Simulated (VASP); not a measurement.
# NbCu (I4/mmm) in VASP: single point with PBE

Aim: the single point of NbCu with PBE.

All numbers are computed with VASP 6.6.1; they aren't measurements. Logs are shortened: lines on timing, memory, paths and dates and some standing lists are left out, and cuts for length are marked.

**1. The cell of the first run**

The structure is tetragonal, space group I4/mmm (No. 139). The conventional cell has a = 3.624 Å, b = 3.624 Å, c = 4.919 Å, α = 90.00°, β = 90.00°, γ = 90.00°. Nb (site symmetry 4/mmm) has 6 Cu at 2.46 to 2.56 Å within 3.2 Å. Cu (site symmetry 4/mmm) has 6 Nb at 2.46 to 2.56 Å within 3.2 Å.

**2. Single point, PBE**

INCAR

```
PREC     = Accurate       # precision mode
ENCUT    = 600            # plane-wave cutoff, eV
EDIFF    = 1E-6           # SCF threshold, eV
ISMEAR   = -1             # smearing method
SIGMA    = 0.05           # smearing width, eV
LREAL    = F              # projectors in reciprocal space
LASPH    = T              # aspherical terms in the spheres
NELM     = 120            # most SCF steps
ALGO     = Normal         # electronic algorithm
ISIF     = 2              # what is computed and relaxed
LWAVE    = F              # write WAVECAR
LCHARG   = F              # write CHGCAR
GGA      = PE             # functional
NBANDS   = 19             # bands
GGA_COMPAT= F
```

KPOINTS

```
regular mesh
0
Gamma
  8 8 8
```

POSCAR

```
NbCu
1.0
    0.0000000000      2.5622100000      2.4597216000
    2.5622100000      0.0000000000      2.4597216000
    2.5622100000      2.5622100000      0.0000000000
Nb Cu
1 1
Direct
    0.0000000000      0.0000000000      0.0000000000
    0.5000000000      0.5000000000      0.5000000000
```

Potentials or basis: VASP PAW PBE potentials, release 64 (Nb_sv, Cu).

On the command line:

```sh
$ cat potpaw_PBE.64/Nb_sv/POTCAR potpaw_PBE.64/Cu/POTCAR > POTCAR
$ mpirun -np 1 vasp_std > vasp.out
```

OUTCAR:

```text
PREC = Accurate
   ENCUT = 600
   EDIFF = 1E-6
   ISMEAR = -1
   LREAL = F
   LASPH = T
   NELM = 120
   ISIF = 2
   GGA = PE

 ion  position               nearest neighbor table
   1  0.000  0.000  0.000-   2 2.46   2 2.46   2 2.56   2 2.56   2 2.56   2 2.56
   2  0.500  0.500  0.500-   1 2.46   1 2.46   1 2.56   1 2.56   1 2.56   1 2.56

  LATTYP: Found a body centered tetragonal cell.
 ALAT       =     3.6235121316
 C/A-ratio  =     1.3576450199

  Lattice vectors:

 A1 = (   0.0000000000,  -2.5622100000,  -2.4597216000)
 A2 = (   0.0000000000,   2.5622100000,  -2.4597216000)
 A3 = (   2.5622100000,   0.0000000000,   2.4597216000)

Analysis of symmetry for initial positions (statically):
=====================================================================
 Subroutine PRICEL returns:
 Original cell was already a primitive cell.

 Routine SETGRP: Setting up the symmetry group for a
 body centered tetragonal supercell.

 Subroutine GETGRP returns: Found 16 space group operations
 (whereof 16 operations were pure point group operations)
 out of a pool of 16 trial point group operations.

The static configuration has the point symmetry D_4h.

Analysis of symmetry for dynamics (positions and initial velocities):
=====================================================================
 Subroutine PRICEL returns:
 Original cell was already a primitive cell.

 Routine SETGRP: Setting up the symmetry group for a
 body centered tetragonal supercell.

 Subroutine GETGRP returns: Found 16 space group operations
 (whereof 16 operations were pure point group operations)
 out of a pool of 16 trial point group operations.

The dynamic configuration has the point symmetry D_4h.

 Subroutine INISYM returns: Found 16 space group operations
 (whereof 16 operations are pure point group operations),
 and found     1 'primitive' translations

----------------------------------------------------------------------------------------

                                     Primitive cell

  volume of cell :      32.2958

  direct lattice vectors                    reciprocal lattice vectors
     0.000000000  2.562210000  2.459721600    -0.195144036  0.195144036  0.203275037
     2.562210000  0.000000000  2.459721600     0.195144036 -0.195144036  0.203275037
     2.562210000  2.562210000  0.000000000     0.195144036  0.195144036 -0.203275037

  length of vectors
     3.551781304  3.551781304  3.623512132     0.342758122  0.342758122  0.342758122

  position of ions in fractional coordinates (direct lattice)
     0.000000000  0.000000000  0.000000000
     0.500000000  0.500000000  0.500000000

  ion indices of the primitive-cell ions
   primitive index   ion index
                 1           1
                 2           2

----------------------------------------------------------------------------------------

 KPOINTS: regular mesh

Automatic generation of k-mesh.
 Grid dimensions read from file:
 generate k-points for:    8    8    8

 Generating k-lattice:

  Cartesian coordinates                     Fractional coordinates (reciprocal lattice)
    -0.024393004  0.024393004  0.025409380     0.125000000  0.000000000  0.000000000
     0.024393004 -0.024393004  0.025409380     0.000000000  0.125000000  0.000000000
     0.024393004  0.024393004 -0.025409380     0.000000000  0.000000000  0.125000000

  Length of vectors
     0.042844765  0.042844765  0.042844765

  Shift w.r.t. Gamma in fractional coordinates (k-lattice)
     0.000000000  0.000000000  0.000000000

 Subroutine IBZKPT returns following result:
 ===========================================

 Found     59 irreducible k-points:

 Following reciprocal coordinates:
            Coordinates               Weight
  0.000000  0.000000  0.000000      1.000000
  0.125000 -0.000000  0.000000      8.000000
  0.250000 -0.000000  0.000000      8.000000
  0.375000 -0.000000  0.000000      8.000000
  0.500000 -0.000000  0.000000      4.000000
  0.125000  0.125000  0.000000      2.000000
[... 16 lines left out ...]
  0.250000 -0.000000  0.125000     16.000000
  0.375000 -0.000000  0.125000     16.000000
 [... further k-points ...]
   k-points           NKPTS =     59   k-points in BZ     NKDIM =     59   number of bands    NBANDS=     19
   number of dos      NEDOS =    301   number of ions     NIONS =      2
   total plane-waves  NPLWV =  23520
   dimension x,y,z NGX =    28 NGY =   28 NGZ =   30
   dimension x,y,z NGXF=    56 NGYF=   56 NGZF=   60
   ions per type =               1   1
   NGX,Y,Z   is equivalent  to a cutoff of  13.11, 13.11, 13.76 a.u.
   NGXF,Y,Z  is equivalent  to a cutoff of  26.21, 26.21, 27.53 a.u.
 SYSTEM =  unknown system
   PREC   = accura    normal or accurate (medium, high low for compatibility)
   ISTART =      0    job   : 0-new  1-cont  2-samecut
   ICHARG =      2    charge: 1-file 2-atom 10-const
   ISPIN  =      1    spin polarized calculation?
   LNONCOLLINEAR =      F non collinear calculations
   LSORBIT =      F    spin-orbit coupling
   LASPH  =      T    aspherical Exc in radial PAW
   ENCUT  =  600.0 eV  44.10 Ry    6.64 a.u.   7.09  7.09  7.24*2*pi/ulx,y,z
   NELM   =    120;   NELMIN=  2; NELMDL= -5     # of ELM steps
   EDIFF  = 0.1E-05   stopping-criterion for ELM
   LREAL  =      F    real-space projection
   EDIFFG = 0.1E-04   stopping-criterion for IOM
   NSW    =      0    number of steps for IOM
   IBRION =     -1    ionic relax: 0-MD 1-quasi-New 2-CG
   NFREE  =      0    steps in history (QN), initial steepest desc. (CG)
   ISIF   =      2    stress and relaxation
   ISYM   =      2    0-nonsym 1-usesym 2-fastsym
   POTIM  = 0.5000    time-step for ionic-motion
   TEBEG  =    0.0;   TEEND  =   0.0 temperature during run
   PSTRESS=    0.0 pullay stress
   NELECT =      24.0000    total number of electrons
   NUPDOWN=      -1.0000    fix difference up-down
   EMIN   =  10.00;   EMAX   =-10.00  energy-range for DOS
   EFERMI =   0.00;   METHOD = LEGACY
   ISMEAR =    -1;   SIGMA  =   0.05  broadening in eV -4-tet -1-fermi 0-gaus
   EFERMI_NEDOS =   21; number of points for ismear=-14 and -15
   IALGO  =     38    algorithm
   IMIX   =      4    mixing-type and parameters
     AMIX     =   0.40;   BMIX     =  1.00
     AMIX_MAG =   1.60;   BMIX_MAG =  1.00
  volume/ion in A,a.u.               =      16.15       108.97
  Fermi-wavevector in a.u.,A,eV,Ry     =   1.482848  2.802177 29.917030  2.198840
  Thomas-Fermi vector in A             =   2.596583
   LORBIT       =      0    0 simple, 1 ext, 2 COOP (PROOUT), +10 PAW based schemes
   GGA     = PE    functional components
   LHFCALC =     F    Hartree Fock is set to
   AEXX    =    0.0000 exact exchange contribution
   IVDW    =     0    specifies the selected vdW correction
   LEPSILON=     F    determine dielectric tensor
   LRPA    =     F    only Hartree local field effects (RPA)
 non-spin polarized calculation
  energy-cutoff  :      600.00
  volume of cell :       32.30
 maximum number of plane-waves:      1090
   NGX = 15   NGY = 15   NGZ = 15

 number of electron      24.0000006 magnetization

 Free energy of the ion-electron system (eV)
  ---------------------------------------------------
  ext. energy  EPLUGINS =         0.00000000
  ---------------------------------------------------
  free energy    TOTEN  =       -12.41396073 eV

  energy without entropy =      -12.38669516  energy(sigma->0) =      -12.40032795

 E-fermi :   8.9158     XC(G=0): -12.1255

 val. band max:        8.9110281297   @ k =  -0.1250   0.5000   0.3750
 cond. band min:       8.9177708044   @ k =  -0.2500   0.0000   0.1250
 fundamental gap:      0.0067426746
 Fermi energy:         8.9157811226

 k-point     1 :       0.0000    0.0000    0.0000
  band No.  band energies     occupation
      1     -46.1179      2.00000
      2     -22.0805      2.00000
      3     -22.0504      2.00000
      4     -22.0504      2.00000
      5       1.7005      2.00000
      6       4.3320      2.00000
[... 11 lines left out ...]
     18      18.2917      0.00000
     19      18.4257      0.00000

 k-point     2 :       0.1250   -0.0000    0.0000
  band No.  band energies     occupation
      1     -46.1149      2.00000
      2     -22.1030      2.00000
      3     -22.0664      2.00000
      4     -22.0570      2.00000
      5       2.0476      2.00000
      6       4.4425      2.00000
[... 11 lines left out ...]
     18      18.9409      0.00000
     19      18.9823      0.00000

 k-point     3 :       0.2500   -0.0000    0.0000
  band No.  band energies     occupation
      1     -46.1077      2.00000
      2     -22.1774      2.00000
      3     -22.0839      2.00000
      4     -22.0729      2.00000
      5       3.0129      2.00000
      6       4.7499      2.00000
[... 11 lines left out ...]
     18      20.2991      0.00000
     19      20.6627      0.00000

 k-point     4 :       0.3750   -0.0000    0.0000
  band No.  band energies     occupation
      1     -46.1004      2.00000
      2     -22.2547      2.00000
      3     -22.0973      2.00000
      4     -22.0886      2.00000
      5       4.3030      2.00000
      6       4.9124      2.00000
[... 11 lines left out ...]
     18      21.1111      0.00000
     19      21.5664      0.00000

 k-point     5 :       0.5000   -0.0000    0.0000
  band No.  band energies     occupation
      1     -46.0974      2.00000
      2     -22.2865      2.00000
      3     -22.1027      2.00000
      4     -22.0952      2.00000
      5       4.8740      2.00000
      6       5.2268      2.00000
[... 11 lines left out ...]
     18      20.6278      0.00000
     19      21.1957      0.00000
[... 334 lines left out ...]
      2     -22.2818      2.00000
      3     -22.1400      2.00000
      4     -22.1400      2.00000
      5       4.0556      2.00000
      6       4.6588      2.00000
[... 11 lines left out ...]
     18      16.0685      0.00000
     19      21.3221      0.00000

 k-point    22 :       0.1250    0.0000    0.1250
  band No.  band energies     occupation
      1     -46.1142      2.00000
      2     -22.0930      2.00000
      3     -22.0842      2.00000
      4     -22.0598      2.00000
      5       2.1297      2.00000
      6       4.4029      2.00000
[... 11 lines left out ...]
     18      18.6171      0.00000
     19      19.1637      0.00000

 k-point    23 :       0.2500   -0.0000    0.1250
  band No.  band energies     occupation
      1     -46.1086      2.00000
      2     -22.1487      2.00000
      3     -22.0973      2.00000
      4     -22.0734      2.00000
      5       2.8309      2.00000
      6       4.5055      2.00000
[... 11 lines left out ...]
     18      19.7110      0.00000
     19      20.3729      0.00000

 k-point    24 :       0.3750   -0.0000    0.1250
  band No.  band energies     occupation
      1     -46.1014      2.00000
      2     -22.2232      2.00000
      3     -22.1093      2.00000
      4     -22.0918      2.00000
      5       3.9577      2.00000
      6       4.6366      2.00000
[... 11 lines left out ...]
     18      19.2603      0.00000
     19      21.0118      0.00000

 [... further k-points ...]

------------------------ aborting loop because EDIFF is reached ----------------------------------------

  FORCE on cell =-STRESS in cart. coord.  units (eV):
  Direction    XX          YY          ZZ          XY          YZ          ZX
  --------------------------------------------------------------------------------------
  -------------------------------------------------------------------------------------
  Total        0.6503777      0.6503777      2.6651540      0.0000000     -0.0000000      0.0000000
  in kB       32.2649376     32.2649376    132.2170611      0.0000000     -0.0000000      0.0000000
  external PRESSURE =      65.5823121 kB  Pullay stress =       0.0000000 kB

 VOLUME and BASIS-vectors are now :
 -----------------------------------------------------------------------------
  energy-cutoff  :      600.00
  volume of cell :       32.30
      direct lattice vectors                 reciprocal lattice vectors
     0.000000000  2.562210000  2.459721600    -0.195144036  0.195144036  0.203275037
     2.562210000  0.000000000  2.459721600     0.195144036 -0.195144036  0.203275037
     2.562210000  2.562210000  0.000000000     0.195144036  0.195144036 -0.203275037

 POSITION                                       TOTAL-FORCE (eV/Angst)
 -----------------------------------------------------------------------------------
      0.00000      0.00000      0.00000        -0.000000     -0.000000      0.000000
      2.56221      2.56221      2.45972         0.000000      0.000000     -0.000000
 -----------------------------------------------------------------------------------
    total drift:                                0.000000      0.000000      0.000000

  FREE ENERGIE OF THE ION-ELECTRON SYSTEM (eV)
  ---------------------------------------------------
  free  energy   TOTEN  =       -12.4139607280 eV

  energy  without entropy=      -12.3866951646  energy(sigma->0) =      -12.40032795
```

It took 42 s on 1 thread of Intel Xeon 8481C, shared host; peak memory 0.19 GiB.

Results:

| Item | Value |
| --- | --- |
| Free energy | -12.4140 eV |
| Pressure | 6.6 GPa |
| Band gap on the k mesh | zero (bands 12 and 13 overlap by 1.95 eV) |

Stress tensor (GPa, compression positive):
```
 3.23  0.00  0.00
 0.00  3.23  0.00
 0.00  0.00 13.22
```

Caveat: the stress differs along the axes, from 3 to 13 GPa.
